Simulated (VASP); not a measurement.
MnS: single point with LDA

MnS:

```
Mn S
1.0
     3.03578    0.00000    0.00000
     0.00000    3.03578    0.00000
     0.00000    0.00000    3.03578
Mn S
1 1
Direct
  0.50000 0.50000 0.50000
  0.00000 0.00000 0.00000
```

* Program: VASP 6.6.1
* Task: single point
* Functional: LDA
* Potentials or basis: VASP PAW LDA potentials, release 64 (Mn_pv, S)
* Cutoff: 500 eV
* k mesh: 7 × 7 × 7
* Occupations: methfessel-paxton, width 0.3 eV
* Spin: collinear spin, ferromagnetic start
* Starting moments: [4.0, 0.0] μB

```
Pressure                                              : -16.6 GPa
Band gap on the k mesh                                : zero (filled and empty bands overlap)
Net moment                                            : 2.97 μB per cell
Site moments                                          : Mn +2.97; S -0.09 μB
Valence electrons inside the program's atomic spheres : Mn 11.52; S 3.62
```

Levels at points of the mesh, in eV from the Fermi level:
Spin up:
```
           k point  band 8  band 9  band 10  band 11  band 12  band 13  band 14  band 15
(0.00, 0.00, 0.00)   -1.83   -1.83    -1.63    -1.63    -1.63     2.58     7.11     7.11
```
Spin down:
| k point | band 5 | band 6 | band 7 | band 8 | band 9 | band 10 | band 11 | band 12 |
| --- | --- | --- | --- | --- | --- | --- | --- | --- |
| (0.00, 0.00, 0.00) | -1.80 | -1.80 | -1.80 | -1.53 | -1.53 | 0.99 | 0.99 | 0.99 |

Wall time 10 s on 1 thread of Intel(R) Xeon(R) Processor (Emerald Rapids) (shared host), peak memory 0.14 GiB.

Caveat: the cell stands under tension; a cell with one magnetic atom can't hold antiferromagnetic order, which such compounds often take; semilocal functionals often make such compounds metallic where correlation or magnetic order opens a gap, which also shifts bond lengths. With open d or f shells a metallic result of LDA can be an artefact of self-interaction; +U or a hybrid may open a gap.
